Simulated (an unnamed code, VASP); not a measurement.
Two plane-wave programs on Al

```
CELL_PARAMETERS angstrom
0.00000 1.96069 2.15676
1.96069 0.00000 2.15676
1.96069 1.96069 0.00000
ATOMIC_POSITIONS crystal
Al 0.00000 0.00000 0.00000
```

Alike in both runs: task single point; functional r2SCAN; k mesh 22 × 22 × 22; occupations gaussian, width 0.15 eV; no spin polarisation.

|  | VASP | unnamed code |
| --- | --- | --- |
| version | VASP 6.6.1 | unnamed code |
| potentials or method | VASP PAW PBE potentials, release 64 (Al) | scalar-relativistic, plane waves, PAW |
| plane-wave cutoff (eV) | 520 | 500 |
| valence electrons in the cell | 3 | 3 |

|  | VASP | unnamed code | unnamed code less VASP |
| --- | --- | --- | --- |
| gap on the k mesh at the Fermi level (eV) | none | none | - |
| pressure (GPa) | -3.0 | -2.7 | +0.29 |
| traceless stress, the component that is largest in VASP (GPa) | -4.28 | -4.28 | -0.006 |

VASP's potentials were made for PBE, not for r2SCAN. A gap of «none» marks a metal or a gap that the smearing closes.

Cost of the runs:

|  | VASP | unnamed code |
| --- | --- | --- |
| wall time | not given | 14 s |
| run on | 1 core | 1 thread |
| processor | Intel Xeon Platinum 8559C (Emerald Rapids) | AMD EPYC 7R43 (Zen 3) |
| launch command | `mpirun -np 1 vasp_std > vasp.out` | `dft run input.yaml --threads 1 --pin off --max-ram 2560MiB --backend cpu --events-out ev --progress --plain --runs-dir out` |

Each time is that of a single run on a shared host, so it is rough. A run may also have computed things that aren't shown. The unnamed code was a development build. These times show the scale of the cost.
